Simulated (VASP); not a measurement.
# Al2Ni in VASP: notebook, part 2 of 3

VASP 6.6.1. The steps go on from the part before.

## Step 3: Single point, PBE

Input file INCAR:

```
PREC = Accurate ; ENCUT = 520
EDIFF = 1E-6 ; ISMEAR = 0
SIGMA = 0.2 ; LREAL = False
LASPH = True ; NELM = 60
ALGO = Normal ; ISIF = 2
LWAVE = False ; LCHARG = False
GGA = PE ; NBANDS = 25
```

Input file KPOINTS:

```
Automatic mesh
0
Gamma
  8 4 4
```

Input file POSCAR:

```
Al2Ni
1.0
    2.8092229352      0.0000000000      0.0000000000
    0.0000000000      4.8657168535      0.0000000000
    0.0000000000      0.0000000000      6.0960840904
Al Ni
4 2
Direct
    1.0000000000      0.3333333333      0.6922886104
    0.5000000000      0.8333333333      0.6922886104
    0.5000000000      0.1666666667      0.3077113896
    1.0000000000      0.6666666667      0.3077113896
    1.0000000000      0.0000000000      0.0000000000
    0.5000000000      0.5000000000      0.0000000000
```

Potentials or basis: VASP PAW PBE potentials, release 64 (Al, Ni).

Command:

```sh
> cat potpaw_PBE.64/Al/POTCAR potpaw_PBE.64/Ni/POTCAR > POTCAR
> mpirun -np 1 vasp_std > vasp.out
```

OUTCAR:

```text
PREC = Accurate
   ENCUT = 520
   EDIFF = 1E-6
   ISMEAR = 0
   LREAL = False
   LASPH = True
   NELM = 60
   ISIF = 2
   GGA = PE

 ion  position               nearest neighbor table
   1  0.000  0.333  0.692-   5 2.48   6 2.48   6 2.48   2 2.81   2 2.81   2 2.81   2 2.81   3 2.85
                             3 2.85   4 2.85
   2  0.500  0.833  0.692-   6 2.48   5 2.48   5 2.48   1 2.81   1 2.81   1 2.81   1 2.81   4 2.85
                             4 2.85   3 2.85
   3  0.500  0.167  0.308-   6 2.48   5 2.48   5 2.48   4 2.81   4 2.81   4 2.81   4 2.81   1 2.85
                             1 2.85   2 2.85
   4  0.000  0.667  0.308-   5 2.48   6 2.48   6 2.48   3 2.81   3 2.81   3 2.81   3 2.81   2 2.85
                             2 2.85   1 2.85
   5  0.000  0.000  0.000-   1 2.48   4 2.48   3 2.48   2 2.48   2 2.48   3 2.48   6 2.81   6 2.81
                             6 2.81   6 2.81
   6  0.500  0.500  0.000-   2 2.48   3 2.48   1 2.48   4 2.48   1 2.48   4 2.48   5 2.81   5 2.81
                             5 2.81   5 2.81

  LATTYP: Found a simple orthorhombic cell.
 ALAT       =     2.8092229352
 B/A-ratio  =     1.7320508075
 C/A-ratio  =     2.1700250322

  Lattice vectors:

 A1 = (   2.8092229352,   0.0000000000,   0.0000000000)
 A2 = (   0.0000000000,   4.8657168535,   0.0000000000)
 A3 = (   0.0000000000,   0.0000000000,   6.0960840904)

Analysis of symmetry for initial positions (statically):
=====================================================================
 Subroutine PRICEL returns following result:

  LATTYP: Found a hexagonal cell.
 ALAT       =     2.8092229352
 C/A-ratio  =     2.1700250322

  Lattice vectors:

 A1 = (  -2.8092229352,  -0.0000000000,   0.0000000000)
 A2 = (   1.4046114676,  -2.4328584267,   0.0000000000)
 A3 = (   0.0000000000,   0.0000000000,   6.0960840904)

   2 primitive cells build up your supercell.

 Routine SETGRP: Setting up the symmetry group for a
 simple orthorhombic supercell.

 Subroutine GETGRP returns: Found  4 space group operations
 (whereof  4 operations were pure point group operations)
 out of a pool of  8 trial point group operations.

The static configuration has the point symmetry C_2h.

Analysis of symmetry for dynamics (positions and initial velocities):
=====================================================================
 Subroutine PRICEL returns following result:

  LATTYP: Found a hexagonal cell.
 ALAT       =     2.8092229352
 C/A-ratio  =     2.1700250322

  Lattice vectors:

 A1 = (  -2.8092229352,  -0.0000000000,   0.0000000000)
 A2 = (   1.4046114676,  -2.4328584267,   0.0000000000)
 A3 = (   0.0000000000,   0.0000000000,   6.0960840904)

   2 primitive cells build up your supercell.

 Routine SETGRP: Setting up the symmetry group for a
 simple orthorhombic supercell.

 Subroutine GETGRP returns: Found  4 space group operations
 (whereof  4 operations were pure point group operations)
 out of a pool of  8 trial point group operations.

The dynamic configuration has the point symmetry C_2h.

 Subroutine INISYM returns: Found  4 space group operations
 (whereof  4 operations are pure point group operations),
[... 50 lines left out ...]

 Found     50 irreducible k-points:

 Following reciprocal coordinates:
            Coordinates               Weight
  0.000000  0.000000  0.000000      1.000000
  0.125000  0.000000  0.000000      2.000000
  0.250000  0.000000  0.000000      2.000000
  0.375000  0.000000  0.000000      2.000000
  0.500000  0.000000  0.000000      1.000000
  0.000000  0.250000  0.000000      2.000000
[... 16 lines left out ...]
  0.125000  0.250000  0.250000      4.000000
 -0.125000  0.250000 -0.250000      4.000000
 [... further k-points ...]
   k-points           NKPTS =     50   k-points in BZ     NKDIM =     50   number of bands    NBANDS=     25
   number of dos      NEDOS =    301   number of ions     NIONS =      6
   total plane-waves  NPLWV =  41472
   dimension x,y,z NGX =    24 NGY =   36 NGZ =   48
   dimension x,y,z NGXF=    48 NGYF=   72 NGZF=   96
   ions per type =               4   2
   NGX,Y,Z   is equivalent  to a cutoff of  14.20, 12.30, 13.09 a.u.
   NGXF,Y,Z  is equivalent  to a cutoff of  28.41, 24.60, 26.18 a.u.
 SYSTEM =  unknown system
   PREC   = accura    normal or accurate (medium, high low for compatibility)
   ISTART =      0    job   : 0-new  1-cont  2-samecut
   ICHARG =      2    charge: 1-file 2-atom 10-const
   ISPIN  =      1    spin polarized calculation?
   LNONCOLLINEAR =      F non collinear calculations
   LSORBIT =      F    spin-orbit coupling
   LASPH  =      T    aspherical Exc in radial PAW
   ENCUT  =  520.0 eV  38.22 Ry    6.18 a.u.   5.22  9.05 11.33*2*pi/ulx,y,z
   NELM   =     60;   NELMIN=  2; NELMDL= -5     # of ELM steps
   EDIFF  = 0.1E-05   stopping-criterion for ELM
   LREAL  =      F    real-space projection
   EDIFFG = 0.1E-04   stopping-criterion for IOM
   NSW    =      0    number of steps for IOM
   IBRION =     -1    ionic relax: 0-MD 1-quasi-New 2-CG
   NFREE  =      0    steps in history (QN), initial steepest desc. (CG)
   ISIF   =      2    stress and relaxation
   ISYM   =      2    0-nonsym 1-usesym 2-fastsym
   POTIM  = 0.5000    time-step for ionic-motion
   TEBEG  =    0.0;   TEEND  =   0.0 temperature during run
   PSTRESS=    0.0 pullay stress
   NELECT =      32.0000    total number of electrons
   NUPDOWN=      -1.0000    fix difference up-down
   EMIN   =  10.00;   EMAX   =-10.00  energy-range for DOS
   EFERMI =   0.00;   METHOD = LEGACY
   ISMEAR =     0;   SIGMA  =   0.20  broadening in eV -4-tet -1-fermi 0-gaus
   EFERMI_NEDOS =   21; number of points for ismear=-14 and -15
   IALGO  =     38    algorithm
   IMIX   =      4    mixing-type and parameters
     AMIX     =   0.40;   BMIX     =  1.00
     AMIX_MAG =   1.60;   BMIX_MAG =  1.00
  volume/ion in A,a.u.               =      13.89        93.72
  Fermi-wavevector in a.u.,A,eV,Ry     =   1.189954  2.248687 19.265720  1.415990
  Thomas-Fermi vector in A             =   2.326050
   LORBIT       =      0    0 simple, 1 ext, 2 COOP (PROOUT), +10 PAW based schemes
   GGA     = PE    functional components
   LHFCALC =     F    Hartree Fock is set to
   AEXX    =    0.0000 exact exchange contribution
   IVDW    =     0    specifies the selected vdW correction
   LEPSILON=     F    determine dielectric tensor
   LRPA    =     F    only Hartree local field effects (RPA)
 non-spin polarized calculation
 Gauss-broadening in eV      SIGMA  =   0.20
  energy-cutoff  :      520.00
  volume of cell :       83.33
 maximum number of plane-waves:      2268
 NGX is ok and might be reduce to    24
   NGX = 11   NGY = 19   NGZ = 23

 number of electron      32.0000001 magnetization

 Free energy of the ion-electron system (eV)
  ---------------------------------------------------
  ext. energy  EPLUGINS =         0.00000000
  ---------------------------------------------------
  free energy    TOTEN  =       -27.75442670 eV

  energy without entropy =      -27.69776110  energy(sigma->0) =      -27.72609390

 E-fermi :   8.7393     XC(G=0): -11.1641

 val. band max:        8.7207173527   @ k =   0.1250   0.0000   0.2500
 cond. band min:       8.7519209878   @ k =   0.1250   0.2500   0.0000
 fundamental gap:      0.0312036351
 Fermi energy:         8.7392912323

 k-point     1 :       0.0000    0.0000    0.0000
  band No.  band energies     occupation
      1      -2.2192      2.00000
      2       1.3601      2.00000
      3       2.4162      2.00000
      4       3.4122      2.00000
      5       3.9904      2.00000
      6       4.6947      2.00000
[... 661 lines left out ...]
     24      15.4461      0.00000
     25      16.7396      0.00000

 [... further k-points ...]

------------------------ aborting loop because EDIFF is reached ----------------------------------------

  FORCE on cell =-STRESS in cart. coord.  units (eV):
  Direction    XX          YY          ZZ          XY          YZ          ZX
  --------------------------------------------------------------------------------------
  -------------------------------------------------------------------------------------
  Total       -0.6625679      0.6791975      0.1306447      0.0000000     -0.0303598      0.0000000
  in kB      -12.7396347     13.0593840      2.5119924      0.0000000     -0.5837473      0.0000000
  external PRESSURE =       0.9439139 kB  Pullay stress =       0.0000000 kB

 VOLUME and BASIS-vectors are now :
 -----------------------------------------------------------------------------
  energy-cutoff  :      520.00
  volume of cell :       83.33
      direct lattice vectors                 reciprocal lattice vectors
     2.809222935  0.000000000  0.000000000     0.355970325  0.000000000  0.000000000
     0.000000000  4.865716854  0.000000000     0.000000000  0.205519563  0.000000000
     0.000000000  0.000000000  6.096084090     0.000000000  0.000000000  0.164039732

 POSITION                                       TOTAL-FORCE (eV/Angst)
 -----------------------------------------------------------------------------------
      0.00000      1.62191      4.22025        -0.000000     -0.009795      0.105804
      1.40461      4.05476      4.22025        -0.000000     -0.009795      0.105804
      1.40461      0.81095      1.87583        -0.000000      0.009795     -0.105804
      0.00000      3.24381      1.87583        -0.000000      0.009795     -0.105804
      0.00000      0.00000      0.00000        -0.000000     -0.000000     -0.000000
      1.40461      2.43286      0.00000         0.000000     -0.000000     -0.000000
 -----------------------------------------------------------------------------------
    total drift:                                0.000000     -0.000000     -0.000000

  FREE ENERGIE OF THE ION-ELECTRON SYSTEM (eV)
  ---------------------------------------------------
  free  energy   TOTEN  =       -27.7544266969 eV

  energy  without entropy=      -27.6977611045  energy(sigma->0) =      -27.72609390
```

OSZICAR:

```text
N       E                     dE             d eps       ncg     rms          rms(c)
DAV:   1     0.147501836350E+03    0.14750E+03   -0.12732E+04  2500   0.127E+03
DAV:   2    -0.229667575684E+02   -0.17047E+03   -0.15934E+03  2517   0.260E+02
DAV:   3    -0.312401067630E+02   -0.82733E+01   -0.77752E+01  3180   0.687E+01
DAV:   4    -0.314488540809E+02   -0.20875E+00   -0.20782E+00  2953   0.964E+00
DAV:   5    -0.314562604509E+02   -0.74064E-02   -0.74047E-02  3257   0.200E+00    0.212E+01
DAV:   6    -0.477375321498E+02   -0.16281E+02   -0.10502E+02  3012   0.184E+02    0.420E+01
DAV:   7    -0.298469605205E+02    0.17891E+02   -0.32814E+01  2962   0.962E+01    0.113E+01
DAV:   8    -0.277736104346E+02    0.20734E+01   -0.65769E+00  3577   0.396E+01    0.187E+00
DAV:   9    -0.277550770797E+02    0.18533E-01   -0.52324E-01  3172   0.544E+00    0.721E-01
DAV:  10    -0.277554190091E+02   -0.34193E-03   -0.24772E-02  2945   0.118E+00    0.646E-01
DAV:  11    -0.277546805801E+02    0.73843E-03   -0.22629E-03  3473   0.471E-01    0.216E-01
DAV:  12    -0.277544666970E+02    0.21388E-03   -0.81249E-04  3258   0.291E-01    0.825E-02
DAV:  13    -0.277544615125E+02    0.51845E-05   -0.74947E-05  3133   0.682E-02    0.778E-02
DAV:  14    -0.277544412029E+02    0.20310E-04   -0.81197E-06  3263   0.380E-02    0.438E-02
DAV:  15    -0.277544264438E+02    0.14759E-04   -0.29235E-05  3578   0.832E-02    0.128E-02
DAV:  16    -0.277544266969E+02   -0.25311E-06   -0.30317E-06  2320   0.143E-02
   1 F= -.27754427E+02 E0= -.27726094E+02  d E =-.566656E-01
```

It took 96 s on 1 thread of Intel Xeon Platinum 8488C (Sapphire Rapids), shared host; peak memory 0.24 GiB.

What came out:

* Free energy: -27.7544 eV
* Pressure: 0.1 GPa
* Largest force: 0.106 eV/Å
* Band gap on the k mesh: zero (bands 16 and 17 overlap by 0.90 eV)

Forces on the atoms (eV/Å):
```
Al   0.000 -0.010  0.106
Al   0.000 -0.010  0.106
Al   0.000  0.010 -0.106
Al   0.000  0.010 -0.106
Ni   0.000  0.000  0.000
Ni   0.000  0.000  0.000
```

Spin polarisation is off, so any magnetic state and its effect on volume and gap are missing.

## Step 4: Relaxation of cell and atoms, PBE, collinear spin, ferromagnetic start

This run uses another cell than the first one, of 13.76 Å³/atom.

Input file INCAR:

```
PREC     = Accurate       # precision mode
ENCUT    = 600            # plane-wave cutoff, eV
EDIFF    = 1E-7           # SCF threshold, eV
ISMEAR   = 0              # smearing method
SIGMA    = 0.1            # smearing width, eV
LREAL    = False          # projectors in reciprocal space
LASPH    = True           # aspherical terms in the spheres
NELM     = 150            # most SCF steps
ALGO     = Normal         # electronic algorithm
ISIF     = 3              # what is computed and relaxed
LWAVE    = False          # write WAVECAR
LCHARG   = False          # write CHGCAR
ISPIN    = 2              # spin polarisation
MAGMOM   = 0 0 2          # initial moments
LORBIT   = 11             # projections on sites
LMAXMIX  = 4              # l up to which the mixer works
GGA      = PE             # functional
IBRION   = 2              # ionic algorithm
NSW      = 90             # ionic steps
EDIFFG   = -0.04          # ionic threshold
```

Input file KPOINTS:

```
regular mesh
0
Gamma
  6 6 4
```

Input file POSCAR:

```
Al2Ni
1.0
    2.6899340500      0.0000000000      0.0000000000
   -1.3449670200      2.3295512200      0.0000000000
    0.0000000000      0.0000000000      6.5889658600
Al Ni
2 1
Direct
    0.3333333300      0.6666666700      0.6666666700
    0.6666666700      0.3333333300      0.3333333300
    0.0000000000      0.0000000000      0.0000000000
```

Command:

```sh
> cat potpaw_PBE.64/Al/POTCAR potpaw_PBE.64/Ni/POTCAR > POTCAR
> mpirun -np 1 vasp_std > vasp.out
```

Run time: 3.2 min. Hardware: 1 thread of Intel Xeon Platinum 8488C (Sapphire Rapids), shared host; peak memory 0.21 GiB.

The run converged. Its results:

* Free energy: -13.9594 eV
* Relaxed volume: 13.91 Å³/atom
* Relaxed cell: a = 2.826 Å, b = 2.826 Å, c = 6.032 Å, α = 90.00°, β = 90.00°, γ = 120.00°
* Space group after relaxing (to 0.1 Å): P-3m1 (No. 164)
* Energy gained by relaxing: 169.6 meV/atom
* Ionic steps: 7
* Pressure after relaxing: 0.0 GPa
* Largest force after relaxing: 0.031 eV/Å
* Band gap on the k mesh: zero (filled and empty bands overlap)
* Net moment: 0.00 μB per cell
* Valence electrons inside the program's atomic spheres: Al 0.80; Ni 9.34

Forces in eV/Å, atoms in the order of the input:
```
Al   0.000  0.000 -0.031
Al   0.000  0.000  0.031
Ni   0.000  0.000  0.000
```

Stress tensor (GPa, compression positive):
```
-0.06  0.00  0.00
 0.00 -0.06  0.00
 0.00  0.00  0.20
```

Step by step:
| step | energy change (eV) | largest force (eV/Å) | pressure (GPa) | volume (Å³) |
| --- | --- | --- | --- | --- |
| 1 | 0.0000 | 1.7100 | 0.50 | 41.29 |
| 2 | -0.3934 | 0.7922 | -0.99 | 41.47 |
| 3 | -0.5049 | 0.1554 | 1.07 | 41.51 |
| 4 | -0.5087 | 0.0109 | 0.55 | 41.51 |
| 5 | -0.5085 | 0.0463 | 0.63 | 41.51 |
| 6 | -0.5087 | 0.0193 | -0.46 | 41.91 |
| 7 | -0.5089 | 0.0309 | 0.02 | 41.73 |

Final structure:
```
CELL_PARAMETERS angstrom
2.82647 0.00000 0.00000
-1.41324 2.44780 0.00000
0.00000 0.00000 6.03221
ATOMIC_POSITIONS crystal
Al 0.33333 0.66667 0.69038
Al 0.66667 0.33333 0.30962
Ni 0.00000 0.00000 0.00000
```

Levels at points of the mesh, in eV from the Fermi level:
Spin up:
```csv
k point,band 5,band 6,band 7,band 8,band 9,band 10,band 11,band 12
"(0.00, 0.00, 0.00)",-1.71,-1.71,-1.39,-1.39,4.70,7.04,11.67,11.67
"(0.50, 0.00, 0.00)",-1.71,-1.57,-1.12,-0.61,-0.40,1.77,2.14,6.38
"(0.00, 0.00, 0.50)",-1.71,-1.71,-1.40,-1.40,0.85,11.70,11.97,11.97
"(0.50, 0.00, 0.50)",-2.56,-1.95,-1.72,-0.61,0.40,3.53,4.76,5.56
```
Spin down:
| k point | band 6 | band 7 | band 8 | band 9 | band 10 | band 11 |
| --- | --- | --- | --- | --- | --- | --- |
| (0.00, 0.00, 0.00) | -1.71 | -1.39 | -1.39 | 4.70 | 7.04 | 11.67 |
| (0.50, 0.00, 0.00) | -1.57 | -1.12 | -0.61 | -0.40 | 1.77 | 2.14 |
| (0.00, 0.00, 0.50) | -1.71 | -1.40 | -1.40 | 0.85 | 11.70 | 11.97 |
| (0.50, 0.00, 0.50) | -1.95 | -1.72 | -0.61 | 0.40 | 3.53 | 4.76 |

Caveat: the k points lie up to 0.43 Å⁻¹ apart in the final cell, too coarse for converged energies and pressures of a metal.

(Continued in part 3 of 3.)
